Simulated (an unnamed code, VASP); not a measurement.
# One calculation of Si8W3, two programs

```
CELL_PARAMETERS angstrom
3.22920 3.22920 0.00000
-3.22920 3.22920 0.00000
0.00000 0.00000 7.86791
ATOMIC_POSITIONS crystal
Si 0.02505 0.99898 0.34138
Si 0.00028 0.49892 0.83059
Si 0.49617 0.00260 0.83345
Si 0.50022 0.47657 0.34131
Si 0.97439 0.99992 0.65885
Si 0.99913 0.49997 0.16963
Si 0.50323 0.99629 0.16677
Si 0.49920 0.52232 0.65893
W 0.99970 0.99946 0.00011
W 0.99972 0.49944 0.50012
W 0.49970 0.49946 0.00011
```

Alike in both runs: functional PBE; k mesh 4 × 4 × 3; occupations methfessel-paxton of order 1, width 0.1 eV; no spin polarisation.

The unnamed code relaxed the structure, and its values are those at the end. VASP's run is a single point on that final structure, the one shown.

|  | VASP | unnamed code |
| --- | --- | --- |
| version | VASP 6.6.1 | unnamed code |
| potentials or method | VASP PAW PBE potentials, release 64 (Si, W_sv) | plane-wave PAW DFT |
| plane-wave cutoff (eV) | 520 | 420 |
| valence electrons in the cell | 74 | 74 |

The unnamed code gave:

- rms of the force components (eV/Å): 0.005

**Question.** Which values does VASP return?

**Answer.** rms of the force components (eV/Å): 0.006.

Neither program's run includes spin-orbit coupling.

Cost of the runs:

- unnamed code: 33 s of wall time on 2 threads of an AMD EPYC 7R13 (Zen 3), started by `dft run input.yaml --threads 2 --pin off --max-ram 20725MiB --backend cpu --events-out ev --progress --plain --runs-dir out`.

Each time is that of a single run on a shared host, so it is rough. The unnamed code's time covers its whole relaxation, of 10 steps. The unnamed code was a development build.
